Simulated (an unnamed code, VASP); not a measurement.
One calculation of Ir, two programs

```
Ir
1.0
     2.75138    0.00000    0.00000
    -1.37569    2.38276    0.00000
     0.00000    0.00000    4.28380
Ir
2
Direct
  0.66667 0.33333 0.75000
  0.33333 0.66667 0.25000
```

Change from the starting cell: strain +0.000 along x and y, -0.040 along z, atoms carried along.

Alike in both runs: task single point; functional r2SCAN; k mesh 18 × 18 × 12; occupations gaussian, width 0.15 eV; no spin polarisation.

|  | VASP | unnamed code |
| --- | --- | --- |
| version | VASP 6.6.1 | unnamed code |
| potentials or method | VASP PAW PBE potentials, release 64 (Ir) | scalar-relativistic, plane waves, PAW |
| plane-wave cutoff (eV) | 520 | 500 |
| valence electrons in the cell | 18 | 34 |

The unnamed code gave:

| Quantity | Value |
| --- | --- |
| gap on the k mesh at the Fermi level (eV) | none |
| pressure (GPa) | 7.2 |
| traceless stress, the component that is largest in VASP (GPa) | 11.05 |

Q: Which values does VASP return?

A: gap on the k mesh at the Fermi level (eV): none; pressure (GPa): 9.9; traceless stress, the component that is largest in VASP (GPa): 11.32.

VASP's potentials were made for PBE, not for r2SCAN. A gap of «none» marks a metal or a gap that the smearing closes. VASP's potentials hold 18 valence electrons a cell and the unnamed code's 34, so a difference there can come from the potentials and not from the codes.

Spin-orbit coupling is off throughout.

Run times:

|  | VASP | unnamed code |
| --- | --- | --- |
| wall time | not given | 37 s |
| run on | 1 core | 1 thread |
| processor | Intel Xeon Platinum 8488C (Sapphire Rapids) | Arm Neoverse N1 |
| launch command | `mpirun -np 1 vasp_std > vasp.out` | `dft run input.yaml --threads 1 --pin off --max-ram 2560MiB --backend cpu --events-out ev --progress --plain --runs-dir out` |

Each time is that of a single run on a shared host, so it is rough. A time includes anything else that the run computed. The unnamed code was a development build. These times show the scale of the cost.
